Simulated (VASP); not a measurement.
# Cu (Fmmm) in VASP: a series of runs

Runs on Cu. Level: PBEsol. Tasks: single point.

All numbers are computed with VASP 6.6.1; they aren't measurements. Logs are shortened: lines on timing, memory, paths and dates and some standing lists are left out, and cuts for length are marked.

## Step 1: The cell of the first run

It takes space group Fmmm (No. 69, orthorhombic). The conventional cell has a = 2.720 Å, b = 4.026 Å, c = 4.149 Å, α = 90.00°, β = 90.00°, γ = 90.00°. Within 3.2 Å of Cu (site symmetry mmm) lie 14 Cu at 2.43 to 2.89 Å.

## Step 2: Single point, PBEsol (strain +0.0300 x Voigt [0, 0, 0, 0, 0, 1])

The input, INCAR:

```
PREC = Accurate
ENCUT = 520
EDIFF = 1E-6
ISMEAR = 0
SIGMA = 0.15
LREAL = F
LASPH = T
NELM = 60
ALGO = Fast
ISIF = 2
LWAVE = F
LCHARG = F
GGA = PS
NBANDS = 12
```

The input, KPOINTS:

```
Automatic mesh
0
Gamma
  30 30 30
```

The input, POSCAR:

```
Cu
1.0
   -1.4234153537      1.4234153537      1.3600071991
    1.4234153537     -1.4234153537      1.3600071991
    1.4667681055      1.4667681055     -1.3600071991
Cu
1
Direct
    0.0000000000      0.0000000000      0.0000000000
```

Potentials or basis: VASP PAW PBE potentials, release 64 (Cu).

Started as:

```
cat potpaw_PBE.64/Cu/POTCAR > POTCAR
mpirun -np 1 vasp_std > vasp.out
```

OUTCAR:

```text
PREC = Accurate
   ENCUT = 520
   EDIFF = 1E-6
   ISMEAR = 0
   LREAL = F
   LASPH = T
   NELM = 60
   ISIF = 2
   GGA = PS

 ion  position               nearest neighbor table
   1  0.000  0.000  0.000-

  LATTYP: Found a face centered orthorhombic cell.
 ALAT       =     2.7200143982
 B/A-ratio  =     1.4801490017
 C/A-ratio  =     1.5252296819

  Lattice vectors:

 A1 = (   2.8901834592,   0.0433527518,   0.0000000000)
 A2 = (   1.4667681055,   1.4667681055,   1.3600071991)
 A3 = (   1.4234153537,  -1.4234153537,   1.3600071991)

Analysis of symmetry for initial positions (statically):
=====================================================================
 Subroutine PRICEL returns:
 Original cell was already a primitive cell.

 Routine SETGRP: Setting up the symmetry group for a
 face centered orthorhombic supercell.

 Subroutine GETGRP returns: Found  8 space group operations
 (whereof  8 operations were pure point group operations)
 out of a pool of  8 trial point group operations.

The static configuration has the point symmetry D_2h.

Analysis of symmetry for dynamics (positions and initial velocities):
=====================================================================
 Subroutine PRICEL returns:
 Original cell was already a primitive cell.

 Routine SETGRP: Setting up the symmetry group for a
 face centered orthorhombic supercell.

 Subroutine GETGRP returns: Found  8 space group operations
 (whereof  8 operations were pure point group operations)
 out of a pool of  8 trial point group operations.

The dynamic configuration has the point symmetry D_2h.

 Subroutine INISYM returns: Found  8 space group operations
 (whereof  8 operations are pure point group operations),
 and found     1 'primitive' translations

----------------------------------------------------------------------------------------

                                     Primitive cell

  volume of cell :      11.3578

  direct lattice vectors                    reciprocal lattice vectors
    -1.423415354  1.423415354  1.360007199    -0.005191150  0.346076664  0.367645113
     1.423415354 -1.423415354  1.360007199     0.346076664 -0.005191150  0.367645113
     1.466768105  1.466768105 -1.360007199     0.340885514  0.340885514  0.000000000

  length of vectors
     2.429370725  2.429370725  2.480410638     0.504934584  0.504934584  0.482084918

  position of ions in fractional coordinates (direct lattice)
     0.000000000  0.000000000  0.000000000

  ion indices of the primitive-cell ions
   primitive index   ion index
                 1           1

----------------------------------------------------------------------------------------

 KPOINTS: Automatic mesh

Automatic generation of k-mesh.
 Grid dimensions read from file:
 generate k-points for:   30   30   30

 Generating k-lattice:

  Cartesian coordinates                     Fractional coordinates (reciprocal lattice)
    -0.000173038  0.011535889  0.012254837     0.033333333  0.000000000 -0.000000000
     0.011535889 -0.000173038  0.012254837     0.000000000  0.033333333 -0.000000000
     0.011362850  0.011362850  0.000000000     0.000000000  0.000000000  0.033333333

  Length of vectors
     0.016831153  0.016831153  0.016069497

  Shift w.r.t. Gamma in fractional coordinates (k-lattice)
     0.000000000  0.000000000  0.000000000

 Subroutine IBZKPT returns following result:
 ===========================================

 Found   3736 irreducible k-points:

 Following reciprocal coordinates:
            Coordinates               Weight
  0.000000  0.000000  0.000000      1.000000
  0.033333 -0.000000  0.000000      8.000000
  0.066667 -0.000000  0.000000      8.000000
  0.100000  0.000000  0.000000      8.000000
  0.133333  0.000000  0.000000      8.000000
  0.166667  0.000000  0.000000      8.000000
[... 16 lines left out ...]
  0.233333  0.033333  0.000000      8.000000
  0.266667  0.033333  0.000000      8.000000
 [... further k-points ...]
   k-points           NKPTS =   3736   k-points in BZ     NKDIM =   3736   number of bands    NBANDS=     12
   number of dos      NEDOS =    301   number of ions     NIONS =      1
   total plane-waves  NPLWV =   5832
   dimension x,y,z NGX =    18 NGY =   18 NGZ =   18
   dimension x,y,z NGXF=    36 NGYF=   36 NGZF=   36
   ions per type =               1
   NGX,Y,Z   is equivalent  to a cutoff of  12.32, 12.32, 12.06 a.u.
   NGXF,Y,Z  is equivalent  to a cutoff of  24.64, 24.64, 24.13 a.u.
 SYSTEM =  unknown system
   PREC   = accura    normal or accurate (medium, high low for compatibility)
   ISTART =      0    job   : 0-new  1-cont  2-samecut
   ICHARG =      2    charge: 1-file 2-atom 10-const
   ISPIN  =      1    spin polarized calculation?
   LNONCOLLINEAR =      F non collinear calculations
   LSORBIT =      F    spin-orbit coupling
   LASPH  =      T    aspherical Exc in radial PAW
   ENCUT  =  520.0 eV  38.22 Ry    6.18 a.u.   4.52  4.52  4.61*2*pi/ulx,y,z
   NELM   =     60;   NELMIN=  2; NELMDL= -5     # of ELM steps
   EDIFF  = 0.1E-05   stopping-criterion for ELM
   LREAL  =      F    real-space projection
   EDIFFG = 0.1E-04   stopping-criterion for IOM
   NSW    =      0    number of steps for IOM
   IBRION =     -1    ionic relax: 0-MD 1-quasi-New 2-CG
   NFREE  =      0    steps in history (QN), initial steepest desc. (CG)
   ISIF   =      2    stress and relaxation
   ISYM   =      2    0-nonsym 1-usesym 2-fastsym
   POTIM  = 0.5000    time-step for ionic-motion
   TEBEG  =    0.0;   TEEND  =   0.0 temperature during run
   PSTRESS=    0.0 pullay stress
   NELECT =      11.0000    total number of electrons
   NUPDOWN=      -1.0000    fix difference up-down
   EMIN   =  10.00;   EMAX   =-10.00  energy-range for DOS
   EFERMI =   0.00;   METHOD = LEGACY
   ISMEAR =     0;   SIGMA  =   0.15  broadening in eV -4-tet -1-fermi 0-gaus
   EFERMI_NEDOS =   21; number of points for ismear=-14 and -15
   IALGO  =     68    algorithm
   IMIX   =      4    mixing-type and parameters
     AMIX     =   0.40;   BMIX     =  1.00
     AMIX_MAG =   1.60;   BMIX_MAG =  1.00
  volume/ion in A,a.u.               =      11.36        76.65
  Fermi-wavevector in a.u.,A,eV,Ry     =   1.619724  3.060834 35.694954  2.623505
  Thomas-Fermi vector in A             =   2.713778
   LORBIT       =      0    0 simple, 1 ext, 2 COOP (PROOUT), +10 PAW based schemes
   GGA     = PS    functional components
   LHFCALC =     F    Hartree Fock is set to
   AEXX    =    0.0000 exact exchange contribution
   IVDW    =     0    specifies the selected vdW correction
   LEPSILON=     F    determine dielectric tensor
   LRPA    =     F    only Hartree local field effects (RPA)
 non-spin polarized calculation
 RMM-DIIS sequential band-by-band and
 Gauss-broadening in eV      SIGMA  =   0.15
  energy-cutoff  :      520.00
  volume of cell :       11.36
 maximum number of plane-waves:       321
   NGX =  9   NGY =  9   NGZ =  9

 number of electron      11.0000012 magnetization

 Free energy of the ion-electron system (eV)
  ---------------------------------------------------
  ext. energy  EPLUGINS =         0.00000000
  ---------------------------------------------------
  free energy    TOTEN  =        -4.26845911 eV

  energy without entropy =       -4.26475609  energy(sigma->0) =       -4.26660760

 E-fermi :   7.8869     XC(G=0): -13.1379

 val. band max:        7.8863241970   @ k =  -0.2000   0.3667   0.2333
 cond. band min:       7.8869857876   @ k =  -0.2333  -0.3333   0.2000
 fundamental gap:      0.0006615906
 Fermi energy:         7.8869271074

 k-point     1 :       0.0000    0.0000    0.0000
  band No.  band energies     occupation
      1      -1.7923      2.00000
      2       4.4947      2.00000
      3       4.6542      2.00000
      4       4.8614      2.00000
      5       5.5955      2.00000
      6       5.8650      2.00000
      7      31.9270      0.00000
      8      33.2656      0.00000
      9      34.3257      0.00000
     10      36.0985      0.00000
     11      36.7396      0.00000
     12      37.4592      0.00000

 k-point     2 :       0.0333   -0.0000    0.0000
  band No.  band energies     occupation
      1      -1.7472      2.00000
      2       4.4998      2.00000
      3       4.6562      2.00000
      4       4.8614      2.00000
      5       5.5960      2.00000
      6       5.8577      2.00000
      7      31.7561      0.00000
      8      33.0602      0.00000
      9      33.9301      0.00000
     10      35.8558      0.00000
     11      36.3393      0.00000
     12      36.6122      0.00000

 k-point     3 :       0.0667   -0.0000    0.0000
  band No.  band energies     occupation
      1      -1.6121      2.00000
      2       4.5053      2.00000
      3       4.6675      2.00000
      4       4.8650      2.00000
      5       5.5979      2.00000
      6       5.8377      2.00000
      7      31.2487      0.00000
      8      32.2916      0.00000
      9      33.0884      0.00000
     10      35.0391      0.00000
     11      35.6825      0.00000
     12      36.1516      0.00000

 k-point     4 :       0.1000    0.0000    0.0000
  band No.  band energies     occupation
      1      -1.3890      2.00000
      2       4.4914      2.00000
      3       4.6912      2.00000
      4       4.8862      2.00000
      5       5.6014      2.00000
      6       5.8100      2.00000
      7      30.1999      0.00000
      8      31.1919      0.00000
      9      32.3749      0.00000
     10      34.0030      0.00000
     11      35.0352      0.00000
     12      36.1510      0.00000

 k-point     5 :       0.1333    0.0000    0.0000
  band No.  band energies     occupation
      1      -1.0811      2.00000
      2       4.4521      2.00000
      3       4.7035      2.00000
      4       4.9521      2.00000
      5       5.6073      2.00000
      6       5.7820      2.00000
      7      28.5521      0.00000
      8      30.3575      0.00000
      9      31.6986      0.00000
     10      32.9721      0.00000
     11      34.4720      0.00000
     12      36.3945      0.00000
[... 228 lines left out ...]
      1      -0.4342      2.00000
      2       4.3658      2.00000
      3       4.6273      2.00000
      4       5.1760      2.00000
      5       5.6567      2.00000
      6       5.7363      2.00000
      7      25.8125      0.00000
      8      28.7252      0.00000
      9      30.4762      0.00000
     10      31.8014      0.00000
     11      34.2127      0.00000
     12      36.5182      0.00000

 k-point    22 :       0.2000    0.0333    0.0000
  band No.  band energies     occupation
      1       0.0553      2.00000
      2       4.2871      2.00000
      3       4.6074      2.00000
      4       5.3394      2.00000
      5       5.6485      2.00000
      6       5.7577      2.00000
      7      23.9960      0.00000
      8      28.0233      0.00000
      9      29.5586      0.00000
     10      31.2985      0.00000
     11      33.8241      0.00000
     12      37.0262      0.00000

 k-point    23 :       0.2333    0.0333    0.0000
  band No.  band energies     occupation
      1       0.5916      2.00000
      2       4.2041      2.00000
      3       4.6020      2.00000
      4       5.5203      2.00000
      5       5.6474      2.00000
      6       5.7918      2.00000
      7      22.2138      0.00000
      8      27.3578      0.00000
      9      28.7031      0.00000
     10      30.8605      0.00000
     11      33.5125      0.00000
     12      37.6053      0.00000

 k-point    24 :       0.2667    0.0333    0.0000
  band No.  band energies     occupation
      1       1.1445      2.00000
      2       4.1211      2.00000
      3       4.6429      2.00000
      4       5.6366      2.00000
      5       5.7308      2.00000
      6       5.8317      2.00000
      7      20.4847      0.00000
      8      26.7414      0.00000
      9      27.9196      0.00000
     10      30.4898      0.00000
     11      33.2709      0.00000
     12      38.2337      0.00000

 [... further k-points ...]

------------------------ aborting loop because EDIFF is reached ----------------------------------------

  FORCE on cell =-STRESS in cart. coord.  units (eV):
  Direction    XX          YY          ZZ          XY          YZ          ZX
  --------------------------------------------------------------------------------------
  -------------------------------------------------------------------------------------
  Total        0.0694044      0.0694044      0.0866515     -0.2579208      0.0000000      0.0000000
  in kB        9.7904650      9.7904650     12.2234030    -36.3833421      0.0000000      0.0000000
  external PRESSURE =      10.6014443 kB  Pullay stress =       0.0000000 kB

 VOLUME and BASIS-vectors are now :
 -----------------------------------------------------------------------------
  energy-cutoff  :      520.00
  volume of cell :       11.36
      direct lattice vectors                 reciprocal lattice vectors
    -1.423415354  1.423415354  1.360007199    -0.005191150  0.346076664  0.367645113
     1.423415354 -1.423415354  1.360007199     0.346076664 -0.005191150  0.367645113
     1.466768105  1.466768105 -1.360007199     0.340885514  0.340885514  0.000000000

 POSITION                                       TOTAL-FORCE (eV/Angst)
 -----------------------------------------------------------------------------------
      0.00000      0.00000      0.00000         0.000000      0.000000     -0.000000
 -----------------------------------------------------------------------------------
    total drift:                                0.000000     -0.000000      0.000000

  FREE ENERGIE OF THE ION-ELECTRON SYSTEM (eV)
  ---------------------------------------------------
  free  energy   TOTEN  =        -4.2684591127 eV

  energy  without entropy=       -4.2647560900  energy(sigma->0) =       -4.26660760
```

It took 4.5 min on 1 thread of AMD EPYC 9R45 (Zen 5), shared host; peak memory 0.53 GiB.

What came out:

```
Free energy            : -4.2685 eV
Pressure               : 1.1 GPa
Band gap on the k mesh : zero (an odd number of electrons rules out a gap without spin polarisation)
```

Caveat: the cell differs from its parent crystal (strain +0.0300 x Voigt [0, 0, 0, 0, 0, 1]); the PAW data sets were made with another functional, which shifts forces and pressure a little.

## Step 3: Single point, PBEsol (strain -0.0200 x Voigt [0, 0, 0, 0, 0, 1])

The input, INCAR:

```
SYSTEM = Cu
  PREC = Accurate
  ENCUT = 520
  EDIFF = 1E-7
  ISMEAR = 0
  SIGMA = 0.15
  LREAL = .False.
  LASPH = .True.
  NELM = 80
  ALGO = Fast
  ISIF = 2
  LWAVE = .False.
  LCHARG = .False.
  GGA = PS
  NBANDS = 12
```

The input, KPOINTS:

```
regular mesh
0
Gamma
  30 30 30
  0 0 0
```

The input, POSCAR:

```
Cu
1.0
   -1.4595426469      1.4595426469      1.3600071991
    1.4595426469     -1.4595426469      1.3600071991
    1.4306408123      1.4306408123     -1.3600071991
Cu
1
Direct
    0.0000000000      0.0000000000      0.0000000000
```

Potentials or basis: VASP PAW PBE potentials, release 64 (Cu).

Started as:

```
cat potpaw_PBE.64/Cu/POTCAR > POTCAR
mpirun -np 1 vasp_std > vasp.out
```

OUTCAR:

```text
SYSTEM = Cu
   PREC = Accurate
   ENCUT = 520
   EDIFF = 1E-7
   ISMEAR = 0
   LREAL = .False.
   LASPH = .True.
   NELM = 80
   ISIF = 2
   GGA = PS

 ion  position               nearest neighbor table
   1  0.000  0.000  0.000-

  LATTYP: Found a face centered orthorhombic cell.
 ALAT       =     2.7200143982
 B/A-ratio  =     1.4876624484
 C/A-ratio  =     1.5177162352

  Lattice vectors:

 A1 = (  -0.0289018346,   2.8901834592,   0.0000000000)
 A2 = (  -1.4595426469,   1.4595426469,   1.3600071991)
 A3 = (   1.4306408123,   1.4306408123,   1.3600071991)

Analysis of symmetry for initial positions (statically):
=====================================================================
 Subroutine PRICEL returns:
 Original cell was already a primitive cell.

 Routine SETGRP: Setting up the symmetry group for a
 face centered orthorhombic supercell.

 Subroutine GETGRP returns: Found  8 space group operations
 (whereof  8 operations were pure point group operations)
 out of a pool of  8 trial point group operations.

The static configuration has the point symmetry D_2h.

[... 167 lines left out ...]
  band No.  band energies     occupation
      1      -1.7932      2.00000
      2       4.4970      2.00000
      3       4.6881      2.00000
      4       4.8264      2.00000
      5       5.5900      2.00000
      6       5.8623      2.00000
      7      32.1773      0.00000
      8      33.0748      0.00000
      9      34.3185      0.00000
     10      36.3597      0.00000
     11      36.7981      0.00000
     12      37.2183      0.00000
[... 331 lines left out ...]
 k-point    24 :       0.2667    0.0333   -0.0000
  band No.  band energies     occupation
      1       1.1563      2.00000
      2       4.1213      2.00000
      3       4.6525      2.00000
      4       5.6494      2.00000
      5       5.7122      2.00000
      6       5.8247      2.00000
      7      20.4373      0.00000
      8      26.9802      0.00000
      9      28.0706      0.00000
     10      30.3216      0.00000
     11      32.9732      0.00000
     12      38.2671      0.00000

 [... further k-points ...]

------------------------ aborting loop because EDIFF is reached ----------------------------------------

  FORCE on cell =-STRESS in cart. coord.  units (eV):
  Direction    XX          YY          ZZ          XY          YZ          ZX
  --------------------------------------------------------------------------------------
  -------------------------------------------------------------------------------------
  Total        0.0785483      0.0785483      0.0912191      0.1711608      0.0000000      0.0000000
  in kB       11.0789524     11.0789524     12.8661230     24.1416104      0.0000000      0.0000000
  external PRESSURE =      11.6746759 kB  Pullay stress =       0.0000000 kB

 VOLUME and BASIS-vectors are now :
 -----------------------------------------------------------------------------
  energy-cutoff  :      520.00
  volume of cell :       11.36
      direct lattice vectors                 reciprocal lattice vectors
    -1.459542647  1.459542647  1.360007199     0.003460334  0.346033400  0.367645113
     1.459542647 -1.459542647  1.360007199     0.346033400  0.003460334  0.367645113
     1.430640812  1.430640812 -1.360007199     0.349493734  0.349493734  0.000000000

 POSITION                                       TOTAL-FORCE (eV/Angst)
 -----------------------------------------------------------------------------------
      0.00000      0.00000      0.00000         0.000000      0.000000     -0.000000
 -----------------------------------------------------------------------------------
    total drift:                                0.000000     -0.000000      0.000000

  FREE ENERGIE OF THE ION-ELECTRON SYSTEM (eV)
  ---------------------------------------------------
  free  energy   TOTEN  =        -4.2706135890 eV

  energy  without entropy=       -4.2667890039  energy(sigma->0) =       -4.26870130
```

It took 4.9 min on 1 thread of AMD EPYC 9R45 (Zen 5), shared host; peak memory 0.53 GiB.

Results:

| Property | Result |
| --- | --- |
| Free energy | -4.2706 eV |
| Pressure | 1.2 GPa |
| Band gap on the k mesh | zero (an odd number of electrons rules out a gap without spin polarisation) |

Caveat: the cell differs from its parent crystal (strain -0.0200 x Voigt [0, 0, 0, 0, 0, 1]); the PAW data sets were made with another functional, which shifts forces and pressure a little.

(Continued in part 2 of 2.)
